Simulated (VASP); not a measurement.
Here is a VASP 6.6.1 calculation.

Contents of INCAR:

```
PREC     = Accurate       # precision mode
ENCUT    = 400            # plane-wave cutoff, eV
EDIFF    = 1E-6           # SCF threshold, eV
ISMEAR   = 0              # smearing method
SIGMA    = 0.04           # smearing width, eV
LREAL    = F              # projectors in reciprocal space
LASPH    = T              # aspherical terms in the spheres
NELM     = 120            # most SCF steps
ALGO     = Normal         # electronic algorithm
ISIF     = 2              # what is computed and relaxed
LWAVE    = F              # write WAVECAR
LCHARG   = F              # write CHGCAR
LDIPOL   = T            
IDIPOL   = 3            
DIPOL    = 0.5 0.5 0.499
NBANDS   = 35             # bands
GGA_COMPAT= F            
NELMDL   = -8
```

File KPOINTS:

```
regular mesh
0
Gamma
  12 12 1
```

Contents of POSCAR:

```
W2SeS3
1.0
    3.1555169384      0.0000000000      0.0000000000
   -1.5777584692      2.7327578307      0.0000000000
    0.0000000000      0.0000000000     24.3400000000
S W Se
3 2 1
Direct
    0.6666666667      0.3333333333      0.3085836271
    0.6666666667      0.3333333333      0.4359296786
    0.0000000000      0.0000000000      0.5599823085
    0.3333333333      0.6666666667      0.3722561074
    0.3333333333      0.6666666667      0.6231958965
    0.0000000000      0.0000000000      0.6934788403
```

Potentials or basis: VASP PAW LDA potentials, release 64 (S, W_sv, Se).

The run is started by

```sh
$ cat potpaw_LDA.64/S/POTCAR potpaw_LDA.64/W_sv/POTCAR potpaw_LDA.64/Se/POTCAR > POTCAR
$ mpirun -np 1 vasp_std > vasp.out
```

(1) Predict the band gap on the k mesh.

(2) Estimate the largest force.

Results:

(1) 1.21 eV (least direct gap 1.85 eV).

(2) 0.108 eV/Å.

Caveat: spin-orbit coupling is left out, which moves the levels of the heavy elements.

Time and hardware: the LDA single point behind this (6 atoms in its input) needed 4.1 min of wall time on one MPI rank of Intel Xeon 8481C. The host was shared with other jobs, which can slow a run.
